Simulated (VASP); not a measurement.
Set up this calculation in VASP 6.6.1, as the native input.

```
Task                   : single point
Functional             : PBEsol
Potentials or basis    : VASP PAW PBE potentials, release 64 (I, Pt, S)
Cutoff                 : 500 eV
k mesh                 : 6 × 6 × 6
Occupations            : gaussian, width 0.0452 eV
Spin                   : no spin polarisation
Dipole correction      : no
Further INCAR settings : ALGO = Normal; EDIFF = 1e-06; NBANDS = 26
```

The structure of PtS2I2 lies in POSCAR:

```
PtS2I2
1.0
    0.0000000000      0.0000000000      3.6685090000
    4.7874560000     -3.6174160000      1.8342550000
    4.7874560000      3.6174160000     -1.8342550000
I Pt S
2 1 2
Direct
    0.5000000000      0.6920000000      0.6920000000
    0.5000000000      0.3080000000      0.3080000000
    0.0000000000      0.0000000000      0.0000000000
    0.7160000000      0.7840000000      0.2160000000
    0.2840000000      0.2160000000      0.7840000000
```

One way to write it, as run:

INCAR

```
SYSTEM = PtS2I2
PREC = Accurate
ENCUT = 500
EDIFF = 1E-6
ISMEAR = 0
SIGMA = 0.0452
LREAL = .FALSE.
LASPH = .TRUE.
NELM = 120
ALGO = Normal
ISIF = 2
LWAVE = .FALSE.
LCHARG = .FALSE.
GGA = PS
NBANDS = 26
GGA_COMPAT = .FALSE.
```

KPOINTS

```
regular mesh
0
G
  6 6 6
  0 0 0
```

Potentials or basis: VASP PAW PBE potentials, release 64 (I, Pt, S).

Launch:

```bash
$ cat potpaw_PBE.64/I/POTCAR potpaw_PBE.64/Pt/POTCAR potpaw_PBE.64/S/POTCAR > POTCAR
$ mpirun -np 1 vasp_std > vasp.out
```

It gave:

The pressure is -6.1 GPa. The largest force is 1.306 eV/Å and the band gap on the k mesh is zero (bands 18 and 19 overlap by 0.94 eV).

Caveat: the stress differs along the axes, from -10 to -2 GPa; the PAW data sets were made with another functional, which shifts forces and pressure a little; spin-orbit coupling is left out, which moves the levels of the heavy elements.

Wall time 2.2 min on 1 thread of Intel(R) Xeon(R) Processor (Emerald Rapids), with other jobs on the host, peak memory 0.33 GiB.
